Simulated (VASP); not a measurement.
# MgSe (F-43m) in VASP: notebook, part 2 of 2

VASP 6.6.1.

## (3) Single point, PBE (strain +0.5%)

Contents of INCAR:

```
PREC = Accurate ; ENCUT = 600
EDIFF = 1E-6 ; ISMEAR = 0
SIGMA = 0.01 ; LREAL = F
LASPH = T ; NELM = 120
ALGO = Normal ; ISIF = 2
LWAVE = F ; LCHARG = T
GGA = PE ; LELF = T
LVHAR = T ; NBANDS = 11
GGA_COMPAT = F
```

Contents of KPOINTS:

```
regular mesh
0
Gamma
  4 4 4
```

Contents of POSCAR:

```
MgSe
1.0
    0.0000000000      2.9884091925      2.9884091925
    2.9884091925      0.0000000000      2.9884091925
    2.9884091925      2.9884091925      0.0000000000
Mg Se
1 1
Direct
    0.0000000000      0.0000000000      0.0000000000
    0.2500000000      0.2500000000      0.2500000000
```

Potentials or basis: VASP PAW PBE potentials, release 64 (Mg, Se).

Command:

```console
$ cat potpaw_PBE.64/Mg/POTCAR potpaw_PBE.64/Se/POTCAR > POTCAR
$ mpirun -np 1 vasp_std > vasp.out
```

OUTCAR:

```text
PREC = Accurate
   ENCUT = 600
   EDIFF = 1E-6
   ISMEAR = 0
   LREAL = F
   LASPH = T
   NELM = 120
   ISIF = 2
   GGA = PE

 ion  position               nearest neighbor table
   1  0.000  0.000  0.000-   2 2.59   2 2.59   2 2.59   2 2.59
   2  0.250  0.250  0.250-   1 2.59   1 2.59   1 2.59   1 2.59

  LATTYP: Found a face centered cubic cell.
 ALAT       =     5.9768183850

  Lattice vectors:

 A1 = (   0.0000000000,   2.9884091925,   2.9884091925)
 A2 = (   2.9884091925,   0.0000000000,   2.9884091925)
 A3 = (   2.9884091925,   2.9884091925,   0.0000000000)

Analysis of symmetry for initial positions (statically):
=====================================================================
 Subroutine PRICEL returns:
 Original cell was already a primitive cell.

 Routine SETGRP: Setting up the symmetry group for a
 face centered cubic supercell.

 Subroutine GETGRP returns: Found 24 space group operations
 (whereof 24 operations were pure point group operations)
 out of a pool of 48 trial point group operations.

The static configuration has the point symmetry T_d .

Analysis of symmetry for dynamics (positions and initial velocities):
=====================================================================
 Subroutine PRICEL returns:
 Original cell was already a primitive cell.

 Routine SETGRP: Setting up the symmetry group for a
 face centered cubic supercell.

 Subroutine GETGRP returns: Found 24 space group operations
 (whereof 24 operations were pure point group operations)
 out of a pool of 48 trial point group operations.

The dynamic configuration has the point symmetry T_d .

 Subroutine INISYM returns: Found 24 space group operations
 (whereof 24 operations are pure point group operations),
 and found     1 'primitive' translations

----------------------------------------------------------------------------------------

                                     Primitive cell

  volume of cell :      53.3765

  direct lattice vectors                    reciprocal lattice vectors
[... 99 lines left out ...]
   LEPSILON=     F    determine dielectric tensor
   LRPA    =     F    only Hartree local field effects (RPA)
 non-spin polarized calculation
 Gauss-broadening in eV      SIGMA  =   0.01
  energy-cutoff  :      600.00
  volume of cell :       53.38
 maximum number of plane-waves:      1812
 NGX is ok and might be reduce to    36
   NGX = 17   NGY = 17   NGZ = 17

 number of electron       8.0000000 magnetization

 Free energy of the ion-electron system (eV)
  ---------------------------------------------------
  ext. energy  EPLUGINS =         0.00000000
  ---------------------------------------------------
  free energy    TOTEN  =        -7.49848974 eV

  energy without entropy =       -7.49848974  energy(sigma->0) =       -7.49848974

 E-fermi :   0.6819     XC(G=0):  -8.1187

 val. band max:        0.5968943772   @ k =   0.0000   0.0000   0.0000
 cond. band min:       3.1661202465   @ k =   0.0000   0.0000   0.0000
 fundamental gap:      2.5692258693
 Fermi energy:         0.6819218314

 k-point     1 :       0.0000    0.0000    0.0000
  band No.  band energies     occupation
      1     -10.9546      2.00000
      2       0.5969      2.00000
      3       0.5969      2.00000
      4       0.5969      2.00000
      5       3.1661      0.00000
      6       7.6623      0.00000
      7       7.6623      0.00000
      8       7.6623      0.00000
      9      10.8370      0.00000
     10      10.8370      0.00000
     11      12.1515      0.00000
[... 85 lines left out ...]
 k-point     8 :      -0.2500    0.5000    0.2500
  band No.  band energies     occupation
      1     -10.2352      2.00000
      2      -1.8526      2.00000
      3      -1.2399      2.00000
      4      -0.7710      2.00000
      5       5.7873      0.00000
      6       7.6228      0.00000
      7       8.0679      0.00000
      8       8.2760      0.00000
      9      11.9791      0.00000
     10      13.3321      0.00000
     11      13.9787      0.00000

------------------------ aborting loop because EDIFF is reached ----------------------------------------

  FORCE on cell =-STRESS in cart. coord.  units (eV):
  Direction    XX          YY          ZZ          XY          YZ          ZX
  --------------------------------------------------------------------------------------
  -------------------------------------------------------------------------------------
  Total        0.1585415      0.1585415      0.1585415      0.0000000      0.0000000      0.0000000
  in kB        4.7588646      4.7588646      4.7588646      0.0000000      0.0000000      0.0000000
  external PRESSURE =       4.7588646 kB  Pullay stress =       0.0000000 kB

 VOLUME and BASIS-vectors are now :
 -----------------------------------------------------------------------------
  energy-cutoff  :      600.00
  volume of cell :       53.38
      direct lattice vectors                 reciprocal lattice vectors
     0.000000000  2.988409192  2.988409192    -0.167313098  0.167313098  0.167313098
     2.988409192  0.000000000  2.988409192     0.167313098 -0.167313098  0.167313098
     2.988409192  2.988409192  0.000000000     0.167313098  0.167313098 -0.167313098

 POSITION                                       TOTAL-FORCE (eV/Angst)
 -----------------------------------------------------------------------------------
      0.00000      0.00000      0.00000        -0.000000     -0.000000     -0.000000
      1.49420      1.49420      1.49420         0.000000      0.000000      0.000000
 -----------------------------------------------------------------------------------
    total drift:                                0.000000      0.000000      0.000000

  FREE ENERGIE OF THE ION-ELECTRON SYSTEM (eV)
  ---------------------------------------------------
  free  energy   TOTEN  =        -7.4984897400 eV

  energy  without entropy=       -7.4984897400  energy(sigma->0) =       -7.49848974
```

OSZICAR:

```text
N       E                     dE             d eps       ncg     rms          rms(c)
DAV:   1     0.272494731136E+02    0.27249E+02   -0.36517E+03   176   0.648E+02
DAV:   2    -0.583013416259E+01   -0.33080E+02   -0.32322E+02   211   0.940E+01
DAV:   3    -0.784801153308E+01   -0.20179E+01   -0.20143E+01   228   0.263E+01
DAV:   4    -0.786264660584E+01   -0.14635E-01   -0.14634E-01   205   0.272E+00
DAV:   5    -0.786278813857E+01   -0.14153E-03   -0.14153E-03   220   0.254E-01    0.299E+00
DAV:   6    -0.752854127476E+01    0.33425E+00   -0.68753E-01   188   0.296E+00    0.180E+00
DAV:   7    -0.749271320843E+01    0.35828E-01   -0.26390E-01   200   0.198E+00    0.102E+00
DAV:   8    -0.749861421099E+01   -0.59010E-02   -0.15066E-02   194   0.651E-01    0.377E-01
DAV:   9    -0.749835521578E+01    0.25900E-03   -0.54563E-04   209   0.114E-01    0.199E-01
DAV:  10    -0.749847657599E+01   -0.12136E-03   -0.56082E-04   188   0.100E-01    0.305E-02
DAV:  11    -0.749848794566E+01   -0.11370E-04   -0.60541E-05   215   0.308E-02    0.301E-02
DAV:  12    -0.749848969244E+01   -0.17468E-05   -0.96072E-06   209   0.131E-02    0.297E-03
DAV:  13    -0.749848974003E+01   -0.47586E-07   -0.15384E-07   141   0.214E-03
   1 F= -.74984897E+01 E0= -.74984897E+01  d E =-.105751E-34
```

stdout:

```text
POSCAR found type information on POSCAR MgSe
 POSCAR found :  2 types and       2 ions
 scaLAPACK will be used
 LDA part: xc-table for (Slater+PW92), standard interpolation
 POSCAR, INCAR and KPOINTS ok, starting setup
 FFT: planning ... GRIDC
 FFT: planning ... GRID_SOFT
 FFT: planning ... GRID
 WAVECAR not read
 entering main loop
```

It took 9.4 s on 1 thread of Intel Xeon Platinum 8375C at 2.90GHz (Ice Lake), shared host; peak memory 0.2 GiB.

Results:

```yaml
Free_energy: -7.4985 eV
Pressure: 0.5 GPa
Band_gap_on_the_k_mesh: 2.57 eV, direct
```

Caveat: the k points lie up to 0.46 Å⁻¹ apart; the cell differs from its parent crystal (strain +0.5%).

## (4) Single point, PBE (strain +3.0%)

Contents of INCAR:

```
PREC = Accurate
ENCUT = 600
EDIFF = 1E-6
ISMEAR = 0
SIGMA = 0.01
LREAL = False
LASPH = True
NELM = 120
ALGO = Normal
ISIF = 2
LWAVE = False
LCHARG = False
GGA = PE
NBANDS = 11
GGA_COMPAT = False
```

KPOINTS is that of step 3.

Contents of POSCAR:

```
MgSe
1.0
    0.0000000000      3.0627477297      3.0627477297
    3.0627477297      0.0000000000      3.0627477297
    3.0627477297      3.0627477297      0.0000000000
Mg Se
1 1
Direct
    0.0000000000      0.0000000000      0.0000000000
    0.2500000000      0.2500000000      0.2500000000
```

Command:

```console
$ cat potpaw_PBE.64/Mg/POTCAR potpaw_PBE.64/Se/POTCAR > POTCAR
$ mpirun -np 1 vasp_std > vasp.out
```

Wall time 7.2 s (1 thread of Intel Xeon Platinum 8375C at 2.90GHz (Ice Lake), shared host); peak memory 0.2 GiB.

It converged, with:

```
Free energy            : -7.4699 eV
Pressure               : -2.5 GPa
Band gap on the k mesh : 2.26 eV, direct
```

Levels at points of the mesh, in eV from the valence-band top:
| k point | band 1 | band 2 | band 3 | band 4 | band 5 | band 6 | band 7 | band 8 | band 9 |
| --- | --- | --- | --- | --- | --- | --- | --- | --- | --- |
| (0.00, 0.00, 0.00) | -11.34 | 0.00 | 0.00 | 0.00 | 2.26 | 6.88 | 6.88 | 6.88 | 10.06 |
| (0.50, 0.00, 0.00) | -10.89 | -2.91 | -0.33 | -0.33 | 3.92 | 6.79 | 6.79 | 7.82 | 10.98 |
| (0.50, 0.50, 0.00) | -10.74 | -2.69 | -0.99 | -0.99 | 3.50 | 4.74 | 9.94 | 10.62 | 10.62 |

Caveat: the k points lie up to 0.44 Å⁻¹ apart; the cell differs from its parent crystal (strain +3.0%).

## (5) Overview

```csv
cell,gap on the mesh (eV),pressure (GPa)
"a = 4.205 Å, angles 60.0°, 2 atoms",2.63,1.2
"a = 4.226 Å, angles 60.0°, 2 atoms",2.57,0.5
"a = 4.331 Å, angles 60.0°, 2 atoms",2.26,-2.5
```

Alike in all rows: task single point; level PBE; potentials or basis VASP PAW PBE potentials, release 64 (Mg, Se); no spin polarisation; k mesh 4 × 4 × 4; cutoff (eV) 600; smearing gaussian 0.01 eV.

Caveats: all runs use coarse meshes.

Total energies depend on the potentials used, so only differences within one code and one set of settings carry meaning.
